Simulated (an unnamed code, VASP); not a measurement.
**SiO2: VASP beside the unnamed code**

INCAR

```
SYSTEM = SiO2
PREC = Accurate ; ENCUT = 520
EDIFF = 1E-6 ; ISMEAR = 0
SIGMA = 0.02 ; LREAL = .False.
LASPH = .True. ; NELM = 80
ALGO = Normal ; ISIF = 2
LWAVE = .False. ; LCHARG = .False.
GGA = PE ; NBANDS = 25
```

The input KPOINTS:

```
regular mesh
0
Gamma
  6 6 8
  0 0 0
```

Contents of POSCAR:

```
SiO2
1.0
    4.1773000000     -0.0348108333     -0.0348108333
   -0.0348108333      4.1773000000     -0.0348108333
   -0.0222100000     -0.0222100000      2.6652000000
Si O
2 4
Direct
    0.0000000000      0.0000000000      0.0000000000
    0.5000000000      0.5000000000      0.5000000000
    0.3059000000      0.3059000000      0.0000000000
    0.1941000000      0.8059000000      0.5000000000
    0.6941000000      0.6941000000      0.0000000000
    0.8059000000      0.1941000000      0.5000000000
```

Input for the unnamed code:

```yaml
crystal:
  lattice:
    - [4.1773, -0.03481083333333334, -0.03481083333333334]
    - [-0.03481083333333334, 4.1773, -0.03481083333333334]
    - [-0.022210000000000004, -0.022210000000000004, 2.6652]
  atoms:
    - { symbol: Si, position: [0.0, 0.0, 0.0] }
    - { symbol: Si, position: [0.5, 0.5, 0.5] }
    - { symbol: O, position: [0.3059, 0.3059, 0.0] }
    - { symbol: O, position: [0.1941, 0.8059, 0.5] }
    - { symbol: O, position: [0.6941, 0.6941, 0.0] }
    - { symbol: O, position: [0.8059, 0.1941, 0.5] }
basis:
  ecutwfc: 470.0
kpoints:
  mp_grid:
    grid: [6, 6, 8]
hamiltonian:
  xc: pbe
  pseudopotentials:
    kind: paw
scf:
  convergence:
    dr2_threshold: 1.0e-09
  occupations:
    method: gaussian
    width: 0.02
output:
  stress: true
```

Alike in both runs: task single point; functional PBE; k mesh 6 × 6 × 8; occupations gaussian, width 0.02 eV; no spin polarisation.

```csv
,VASP,unnamed code
version,VASP 6.6.1,unnamed code
potentials or method,"VASP PAW PBE potentials, release 64 (Si, O), cutoff 520 eV","plane waves, PAW"
valence electrons in the cell,32,32
```

```csv
,VASP,unnamed code,unnamed code less VASP
pressure (GPa),11.7,11.6,-0.14
"traceless stress, the component that is largest in VASP (GPa)",5.49,5.48,-0.004
```

The unnamed code's warnings: stress scf threshold loose.
